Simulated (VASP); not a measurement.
Set up this calculation in VASP 6.6.1, as the native input.

```yaml
Task: single point
Functional: r2SCAN
Potentials_or_basis: VASP PAW PBE potentials, release 64 (Sr_sv, Cl)
Cutoff: 520 eV
k_mesh: 6 × 6 × 6
Occupations: gaussian, width 0.05 eV
Spin: no spin polarisation
Dipole_correction: no
Further_INCAR_settings: ALGO = Normal; EDIFF = 1e-07; NBANDS = 19
```

The system is SrCl2.

```xyz
3
Lattice="0.0000 3.4855 3.4855 3.4855 0.0000 3.4855 3.4855 3.4855 0.0000" Properties=species:S:1:pos:R:3 pbc="T T T"
Sr    0.0000    0.0000    0.0000
Cl    1.7869    1.6986    1.7428
Cl    5.2724    5.1841    5.2283
```

This cell differs from its parent crystal: all Cl atoms moved +0.062 Å, as atom 2 along Cartesian [1 -1 0].

These files were run (other wordings do the same):

POSCAR

```
SrCl2
1.0
    0.0000000000      3.4855000000      3.4855000000
    3.4855000000      0.0000000000      3.4855000000
    3.4855000000      3.4855000000      0.0000000000
Sr Cl
1 2
Direct
    0.0000000000      0.0000000000      0.0000000000
    0.2373205641      0.2626794359      0.2500000000
    0.7373205641      0.7626794359      0.7500000000
```

INCAR.step1

```
ALGO     = Normal         # electronic algorithm
EDIFF    = 1E-4           # SCF threshold, eV
ENCUT    = 520            # plane-wave cutoff, eV
GGA      = PE             # functional
ISMEAR   = 0              # smearing method
LASPH    = T              # aspherical terms in the spheres
LCHARG   = F              # write CHGCAR
LREAL    = F              # projectors in reciprocal space
LWAVE    = T              # write WAVECAR
NBANDS   = 19             # bands
NELM     = 80             # most SCF steps
PREC     = Accurate       # precision mode
SIGMA    = 0.05           # smearing width, eV
```

INCAR.step2

```
ALGO     = Normal         # electronic algorithm
EDIFF    = 1E-7           # SCF threshold, eV
ENCUT    = 520            # plane-wave cutoff, eV
ISIF     = 2              # what is computed and relaxed
ISMEAR   = 0              # smearing method
ISTART   = 1            
LASPH    = T              # aspherical terms in the spheres
LCHARG   = T              # write CHGCAR
LELF     = T              # ELF
LMIXTAU  = T            
LREAL    = F              # projectors in reciprocal space
LVHAR    = T            
LWAVE    = F              # write WAVECAR
METAGGA  = R2SCAN         # meta-GGA
NBANDS   = 19             # bands
NELM     = 80             # most SCF steps
PREC     = Accurate       # precision mode
SIGMA    = 0.05           # smearing width, eV
```

KPOINTS

```
k-points
0
Gamma
  6 6 6
```

Potentials or basis: VASP PAW PBE potentials, release 64 (Sr_sv, Cl).

The run is started by

```sh
$ cat potpaw_PBE.64/Sr_sv/POTCAR potpaw_PBE.64/Cl/POTCAR > POTCAR
$ cp INCAR.step1 INCAR
$ mpirun -np 1 vasp_std > vasp.out
$ cp INCAR.step2 INCAR
$ mpirun -np 1 vasp_std > vasp.out
```

Results of the run:

```json
{
  "Pressure": "0.5 GPa",
  "Largest force": "0.190 eV/Å",
  "Band gap on the k mesh": "5.97 eV (least direct gap 5.99 eV)"
}
```

Caveat: the cell differs from its parent crystal (all Cl atoms moved +0.062 Å, as atom 2 along Cartesian [1 -1 0]); the PAW data sets were made with another functional, which shifts forces and pressure a little.

Run time: 5.3 min on 1 thread of Intel Xeon 8481C, on a shared host, peak memory 0.3 GiB.
